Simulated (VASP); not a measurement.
# Ti in VASP: notebook

Ti is run at these levels: LDA; tasks: single point.

All numbers are computed with VASP 6.6.1; they aren't measurements. Logs are shortened: lines on timing, memory, paths and dates and some standing lists are left out, and cuts for length are marked.

**1. The cell of the first run**

The structure is hexagonal, space group P6/mmm (No. 191). Conventional cell: a = 4.377 Å, b = 4.377 Å, c = 2.724 Å, α = 90.00°, β = 90.00°, γ = 120.00°. Within 3.6 Å of Ti (site symmetry 6/mmm) lie 14 Ti at 2.72 to 2.87 Å. Ti (site symmetry -6m2) has 11 Ti at 2.53 to 2.87 Å within 3.3 Å.

This isn't the form of Ti at room conditions, which is hcp.

**2. Single point, LDA**

The input, INCAR:

```
ALGO = Fast
EDIFF = 1E-6
ENCUT = 520
GGA = CA
ISIF = 2
ISMEAR = 0
LASPH = T
LCHARG = F
LREAL = F
LWAVE = F
NBANDS = 25
NELM = 80
PREC = Accurate
SIGMA = 0.15
```

The input, KPOINTS:

```
k-points
0
Gamma
  12 12 14
```

The input, POSCAR:

```
Ti
1.0
    4.3767255062      0.0000000000      0.0000000000
   -2.1883627531      3.7903554738      0.0000000000
    0.0000000000      0.0000000000      2.7241729401
Ti
3
Direct
    0.0000000000      0.0000000000      0.0000000000
    0.3333333333      0.6666666667      0.5000000000
    0.6666666667      0.3333333333      0.5000000000
```

Potentials or basis: VASP PAW LDA potentials, release 64 (Ti_sv).

The run is started by

```bash
> cat potpaw_LDA.64/Ti_sv/POTCAR > POTCAR
> mpirun -np 1 vasp_std > vasp.out
```

OUTCAR:

```text
EDIFF = 1E-6
   ENCUT = 520
   GGA = CA
   ISIF = 2
   ISMEAR = 0
   LASPH = T
   LREAL = F
   NELM = 80
   PREC = Accurate

 ion  position               nearest neighbor table
   1  0.000  0.000  0.000-   2 2.87   3 2.87   2 2.87   3 2.87   3 2.87   3 2.87   2 2.87   2 2.87
                             3 2.87   3 2.87   2 2.87   2 2.87
   2  0.333  0.667  0.500-   3 2.53   3 2.53   3 2.53   1 2.87   1 2.87   1 2.87   1 2.87   1 2.87
                             1 2.87
   3  0.667  0.333  0.500-   2 2.53   2 2.53   2 2.53   1 2.87   1 2.87   1 2.87   1 2.87   1 2.87
                             1 2.87

  LATTYP: Found a hexagonal cell.
 ALAT       =     4.3767255062
 C/A-ratio  =     0.6224226162

  Lattice vectors:

 A1 = (   4.3767255062,   0.0000000000,   0.0000000000)
 A2 = (  -2.1883627531,   3.7903554738,   0.0000000000)
 A3 = (   0.0000000000,   0.0000000000,   2.7241729401)

Analysis of symmetry for initial positions (statically):
=====================================================================
 Subroutine PRICEL returns:
 Original cell was already a primitive cell.

 Routine SETGRP: Setting up the symmetry group for a
 hexagonal supercell.

 Subroutine GETGRP returns: Found 24 space group operations
 (whereof 24 operations were pure point group operations)
 out of a pool of 24 trial point group operations.

The static configuration has the point symmetry D_6h.

Analysis of symmetry for dynamics (positions and initial velocities):
=====================================================================
 Subroutine PRICEL returns:
 Original cell was already a primitive cell.

 Routine SETGRP: Setting up the symmetry group for a
 hexagonal supercell.

 Subroutine GETGRP returns: Found 24 space group operations
 (whereof 24 operations were pure point group operations)
 out of a pool of 24 trial point group operations.

The dynamic configuration has the point symmetry D_6h.

 Subroutine INISYM returns: Found 24 space group operations
 (whereof 24 operations are pure point group operations),
 and found     1 'primitive' translations

----------------------------------------------------------------------------------------

                                     Primitive cell

  volume of cell :      45.1922

  direct lattice vectors                    reciprocal lattice vectors
     4.376725506  0.000000000  0.000000000     0.228481315  0.131913749  0.000000000
    -2.188362753  3.790355474  0.000000000     0.000000000  0.263827498  0.000000000
     0.000000000  0.000000000  2.724172940     0.000000000  0.000000000  0.367083890

  length of vectors
     4.376725506  4.376725506  2.724172940     0.263827498  0.263827498  0.367083890

  position of ions in fractional coordinates (direct lattice)
     0.000000000  0.000000000  0.000000000
     0.333333333  0.666666667  0.500000000
     0.666666667  0.333333333  0.500000000

  ion indices of the primitive-cell ions
   primitive index   ion index
                 1           1
                 2           2
                 3           3

----------------------------------------------------------------------------------------

 KPOINTS: k-points

Automatic generation of k-mesh.
 Grid dimensions read from file:
 generate k-points for:   12   12   14

 Generating k-lattice:

  Cartesian coordinates                     Fractional coordinates (reciprocal lattice)
     0.019040110  0.010992812  0.000000000     0.083333333  0.000000000  0.000000000
     0.000000000  0.021985625  0.000000000     0.000000000  0.083333333  0.000000000
     0.000000000  0.000000000  0.026220278     0.000000000  0.000000000  0.071428571

  Length of vectors
     0.021985625  0.021985625  0.026220278

  Shift w.r.t. Gamma in fractional coordinates (k-lattice)
     0.000000000  0.000000000  0.000000000

 Subroutine IBZKPT returns following result:
 ===========================================

 Found    152 irreducible k-points:

 Following reciprocal coordinates:
            Coordinates               Weight
  0.000000  0.000000  0.000000      1.000000
  0.083333  0.000000  0.000000      6.000000
  0.166667  0.000000  0.000000      6.000000
  0.250000  0.000000  0.000000      6.000000
  0.333333  0.000000  0.000000      6.000000
  0.416667  0.000000  0.000000      6.000000
[... 16 lines left out ...]
  0.250000  0.000000  0.071429     12.000000
  0.333333  0.000000  0.071429     12.000000
 [... further k-points ...]
   k-points           NKPTS =    152   k-points in BZ     NKDIM =    152   number of bands    NBANDS=     25
   number of dos      NEDOS =    301   number of ions     NIONS =      3
   total plane-waves  NPLWV =  25920
   dimension x,y,z NGX =    36 NGY =   36 NGZ =   20
   dimension x,y,z NGXF=    72 NGYF=   72 NGZF=   40
   ions per type =               3
   NGX,Y,Z   is equivalent  to a cutoff of  13.67, 13.67, 12.21 a.u.
   NGXF,Y,Z  is equivalent  to a cutoff of  27.35, 27.35, 24.41 a.u.
 SYSTEM =  unknown system
   PREC   = accura    normal or accurate (medium, high low for compatibility)
   ISTART =      0    job   : 0-new  1-cont  2-samecut
   ICHARG =      2    charge: 1-file 2-atom 10-const
   ISPIN  =      1    spin polarized calculation?
   LNONCOLLINEAR =      F non collinear calculations
   LSORBIT =      F    spin-orbit coupling
   LASPH  =      T    aspherical Exc in radial PAW
   ENCUT  =  520.0 eV  38.22 Ry    6.18 a.u.   8.14  8.14  5.07*2*pi/ulx,y,z
   NELM   =     80;   NELMIN=  2; NELMDL= -5     # of ELM steps
   EDIFF  = 0.1E-05   stopping-criterion for ELM
   LREAL  =      F    real-space projection
   EDIFFG = 0.1E-04   stopping-criterion for IOM
   NSW    =      0    number of steps for IOM
   IBRION =     -1    ionic relax: 0-MD 1-quasi-New 2-CG
   NFREE  =      0    steps in history (QN), initial steepest desc. (CG)
   ISIF   =      2    stress and relaxation
   ISYM   =      2    0-nonsym 1-usesym 2-fastsym
   POTIM  = 0.5000    time-step for ionic-motion
   TEBEG  =    0.0;   TEEND  =   0.0 temperature during run
   PSTRESS=    0.0 pullay stress
   NELECT =      36.0000    total number of electrons
   NUPDOWN=      -1.0000    fix difference up-down
   EMIN   =  10.00;   EMAX   =-10.00  energy-range for DOS
   EFERMI =   0.00;   METHOD = LEGACY
   ISMEAR =     0;   SIGMA  =   0.15  broadening in eV -4-tet -1-fermi 0-gaus
   EFERMI_NEDOS =   21; number of points for ismear=-14 and -15
   IALGO  =     68    algorithm
   IMIX   =      4    mixing-type and parameters
     AMIX     =   0.40;   BMIX     =  1.00
     AMIX_MAG =   1.60;   BMIX_MAG =  1.00
  volume/ion in A,a.u.               =      15.06       101.66
  Fermi-wavevector in a.u.,A,eV,Ry     =   1.517590  2.867829 31.335283  2.303078
  Thomas-Fermi vector in A             =   2.626825
   LORBIT       =      0    0 simple, 1 ext, 2 COOP (PROOUT), +10 PAW based schemes
   GGA     = CA    functional components
   LHFCALC =     F    Hartree Fock is set to
   AEXX    =    0.0000 exact exchange contribution
   IVDW    =     0    specifies the selected vdW correction
   LEPSILON=     F    determine dielectric tensor
   LRPA    =     F    only Hartree local field effects (RPA)
 non-spin polarized calculation
 RMM-DIIS sequential band-by-band and
 Gauss-broadening in eV      SIGMA  =   0.15
  energy-cutoff  :      520.00
  volume of cell :       45.19
 maximum number of plane-waves:      1242
 NGX is ok and might be reduce to    36

 number of electron      36.0000003 magnetization

 Free energy of the ion-electron system (eV)
  ---------------------------------------------------
  ext. energy  EPLUGINS =         0.00000000
  ---------------------------------------------------
  free energy    TOTEN  =       -25.68629126 eV

  energy without entropy =      -25.65374732  energy(sigma->0) =      -25.67001929

 E-fermi :   9.5600     XC(G=0): -12.4828

 val. band max:        9.5578887868   @ k =   0.3333   0.1667   0.0714
 cond. band min:       9.5619728521   @ k =   0.1667   0.0833   0.0000
 fundamental gap:      0.0040840653
 Fermi energy:         9.5600010717

 k-point     1 :       0.0000    0.0000    0.0000
  band No.  band energies     occupation
      1     -46.4024      2.00000
      2     -46.1340      2.00000
      3     -45.8854      2.00000
      4     -23.1464      2.00000
      5     -23.1464      2.00000
      6     -23.1422      2.00000
[... 17 lines left out ...]
     24      11.6381      0.00000
     25      11.6424      0.00000

 k-point     2 :       0.0833    0.0000    0.0000
  band No.  band energies     occupation
      1     -46.3990      2.00000
      2     -46.1330      2.00000
      3     -45.8900      2.00000
      4     -23.2337      2.00000
      5     -23.2220      2.00000
      6     -23.0529      2.00000
[... 17 lines left out ...]
     24      11.3477      0.00000
     25      11.9111      0.00000

 k-point     3 :       0.1667    0.0000    0.0000
  band No.  band energies     occupation
      1     -46.3897      2.00000
      2     -46.1295      2.00000
      3     -45.9037      2.00000
      4     -23.3155      2.00000
      5     -23.2652      2.00000
      6     -22.9657      2.00000
[... 17 lines left out ...]
     24      11.2738      0.00000
     25      12.2150      0.00000

 k-point     4 :       0.2500    0.0000    0.0000
  band No.  band energies     occupation
      1     -46.3771      2.00000
      2     -46.1223      2.00000
      3     -45.9247      2.00000
      4     -23.3849      2.00000
      5     -23.2672      2.00000
      6     -22.8886      2.00000
[... 17 lines left out ...]
     24      11.5802      0.00000
     25      12.5158      0.00000

 k-point     5 :       0.3333    0.0000    0.0000
  band No.  band energies     occupation
      1     -46.3646      2.00000
      2     -46.1106      2.00000
      3     -45.9499      2.00000
      4     -23.4376      2.00000
      5     -23.2274      2.00000
      6     -22.8346      2.00000
[... 17 lines left out ...]
     24      11.9570      0.00000
     25      12.5844      0.00000

 k-point     6 :       0.4167    0.0000    0.0000
  band No.  band energies     occupation
      1     -46.3556      2.00000
      2     -46.0968      2.00000
      3     -45.9735      2.00000
      4     -23.4705      2.00000
      5     -23.1544      2.00000
      6     -22.8949      2.00000
[... 17 lines left out ...]
     24      12.1395      0.00000
     25      12.3727      0.00000
[... 393 lines left out ...]
 k-point    21 :       0.0833    0.0000    0.0714
  band No.  band energies     occupation
      1     -46.3926      2.00000
      2     -46.1304      2.00000
      3     -45.8858      2.00000
      4     -23.2254      2.00000
      5     -23.2140      2.00000
      6     -23.0485      2.00000
[... 17 lines left out ...]
     24      11.3715      0.00000
     25      11.9959      0.00000

 k-point    22 :       0.1667    0.0000    0.0714
  band No.  band energies     occupation
      1     -46.3836      2.00000
      2     -46.1266      2.00000
      3     -45.8994      2.00000
      4     -23.3058      2.00000
      5     -23.2568      2.00000
      6     -22.9635      2.00000
[... 17 lines left out ...]
     24      11.3019      0.00000
     25      12.3372      0.00000

 k-point    23 :       0.2500    0.0000    0.0714
  band No.  band energies     occupation
      1     -46.3715      2.00000
      2     -46.1189      2.00000
      3     -45.9204      2.00000
      4     -23.3740      2.00000
      5     -23.2597      2.00000
      6     -22.8886      2.00000
[... 17 lines left out ...]
     24      11.5581      0.00000
     25      12.6443      0.00000

 k-point    24 :       0.3333    0.0000    0.0714
  band No.  band energies     occupation
      1     -46.3595      2.00000
      2     -46.1067      2.00000
      3     -45.9457      2.00000
      4     -23.4259      2.00000
      5     -23.2219      2.00000
      6     -22.8413      2.00000
[... 17 lines left out ...]
     24      11.9286      0.00000
     25      12.5603      0.00000

 [... further k-points ...]

------------------------ aborting loop because EDIFF is reached ----------------------------------------

  FORCE on cell =-STRESS in cart. coord.  units (eV):
  Direction    XX          YY          ZZ          XY          YZ          ZX
  --------------------------------------------------------------------------------------
  -------------------------------------------------------------------------------------
  Total        1.7595585      1.7595585      1.8771539      0.0000000     -0.0000000      0.0000000
  in kB       62.3807172     62.3807172     66.5497651      0.0000000     -0.0000000      0.0000000
  external PRESSURE =      63.7703998 kB  Pullay stress =       0.0000000 kB

 VOLUME and BASIS-vectors are now :
 -----------------------------------------------------------------------------
  energy-cutoff  :      520.00
  volume of cell :       45.19
      direct lattice vectors                 reciprocal lattice vectors
     4.376725506  0.000000000  0.000000000     0.228481315  0.131913749  0.000000000
    -2.188362753  3.790355474  0.000000000     0.000000000  0.263827498  0.000000000
     0.000000000  0.000000000  2.724172940     0.000000000  0.000000000  0.367083890

 POSITION                                       TOTAL-FORCE (eV/Angst)
 -----------------------------------------------------------------------------------
      0.00000      0.00000      0.00000        -0.000000      0.000000      0.000000
     -0.00000      2.52690      1.36209         0.000000      0.000000     -0.000000
      2.18836      1.26345      1.36209        -0.000000     -0.000000      0.000000
 -----------------------------------------------------------------------------------
    total drift:                                0.000000     -0.000000     -0.000000

  FREE ENERGIE OF THE ION-ELECTRON SYSTEM (eV)
  ---------------------------------------------------
  free  energy   TOTEN  =       -25.6862912650 eV

  energy  without entropy=      -25.6537473163  energy(sigma->0) =      -25.67001929
```

It took 9.6 min on 1 thread of Intel Xeon 8259CL, shared host; peak memory 0.25 GiB.

Results:

```yaml
Free_energy: -25.6863 eV
Pressure: 6.4 GPa
Band_gap_on_the_k_mesh: zero (bands 18 and 19 overlap by 0.43 eV)
```

Levels at points of the mesh, in eV from the Fermi level:
| k point | band 16 | band 17 | band 18 | band 19 | band 20 | band 21 |
| --- | --- | --- | --- | --- | --- | --- |
| (0.00, 0.00, 0.00) | -0.69 | -0.58 | -0.58 | 0.02 | 0.76 | 1.43 |
| (0.50, 0.00, 0.00) | -0.56 | -0.54 | -0.45 | 0.00 | 0.62 | 1.05 |
| (0.00, 0.00, 0.50) | -1.92 | -1.92 | -1.61 | 1.18 | 1.18 | 1.44 |
| (0.50, 0.00, 0.50) | -1.43 | -0.75 | -0.64 | 0.30 | 0.89 | 1.24 |

Caveat: the cell stands under pressure.

(Continued in part 2 of 2.)
